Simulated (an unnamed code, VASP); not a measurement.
## BeS5 in VASP and in the unnamed code

File INCAR:

```
  PREC = Accurate
  ENCUT = 600
  EDIFF = 1E-6
  ISMEAR = 0
  SIGMA = 0.1
  LREAL = F
  LASPH = T
  NELM = 60
  ALGO = Normal
  ISIF = 3
  LWAVE = F
  LCHARG = F
  GGA = PE
  IBRION = 2
  NSW = 90
  EDIFFG = -0.04
```

File KPOINTS:

```
Automatic mesh
0
Gamma
  4 4 4
```

File POSCAR:

```
BeS5
1.0
    0.0000000000      3.9785752200      3.9785752200
    3.9785752200      0.0000000000      3.9785752200
    3.9785752200      3.9785752200      0.0000000000
Be S
1 5
Direct
    0.0000000000      0.0000000000      0.0000000000
    0.3750000000      0.3750000000      0.8750000000
    0.3750000000      0.8750000000      0.3750000000
    0.8750000000      0.3750000000      0.3750000000
    0.3750000000      0.3750000000      0.3750000000
    0.7500000000      0.7500000000      0.7500000000
```

Input for the unnamed code:

```yaml
crystal:
  lattice:
    - [0.0, 3.97857522, 3.97857522]
    - [3.97857522, 0.0, 3.97857522]
    - [3.97857522, 3.97857522, 0.0]
  atoms:
    - { symbol: Be, position: [0.0, 0.0, 0.0] }
    - { symbol: S, position: [0.375, 0.375, 0.875] }
    - { symbol: S, position: [0.375, 0.875, 0.375] }
    - { symbol: S, position: [0.875, 0.375, 0.375] }
    - { symbol: S, position: [0.375, 0.375, 0.375] }
    - { symbol: S, position: [0.75, 0.75, 0.75] }
basis:
  ecutwfc: 420
kpoints:
  mp_grid: { grid: [4, 4, 4] }
hamiltonian:
  xc: pbe
scf:
  occupations: { method: gaussian, width: 0.1 }
  lower_state_search: "off"
output:
  forces: true
  stress: true
  eigenvalues: true
relax:
  adjacent_minimum: "off"
  f_tol: 0.04
  max_steps: 70
  cell: { stress_tol: 0.4 }
```

Change from the starting cell: species swapped into the Be5Au type (F-43m, No. 216).

Alike in both runs: task relaxation of cell and atoms; functional PBE; k mesh 4 × 4 × 4; occupations gaussian, width 0.1 eV; no spin polarisation.

```csv
,VASP,unnamed code
version,VASP 6.6.1,unnamed code
potentials or method,"VASP PAW PBE potentials, release 64 (Be, S), cutoff 600 eV","scalar-relativistic, plane waves, PAW"
valence electrons in the cell,32,32
```

```csv
,VASP,unnamed code,unnamed code less VASP
"gap on the k mesh at the Fermi level, each at its own relaxed structure (eV)",none,none,-
relaxed volume (Å³/atom),16.80,16.80,+0.004
relaxed cell length with the largest relative difference (Å),5.224,5.224,+0.0004
```

A gap of «none» marks a metal or a gap that the smearing closes.

Noted on VASP's run: the volume moved by over 15 %.

How long it took:

- unnamed code: 10 s of wall time on 1 thread of an Intel Xeon Platinum 8259CL (Skylake/Cascade Lake), started by `dft run input.yaml --threads 1 --pin off --max-ram 2560MiB --backend cpu --events-out ev --progress --plain --runs-dir out`.

Each run was timed once on a host shared with other jobs, which can slow it. The unnamed code's time covers its whole relaxation, of 5 steps. The unnamed code was a development build.
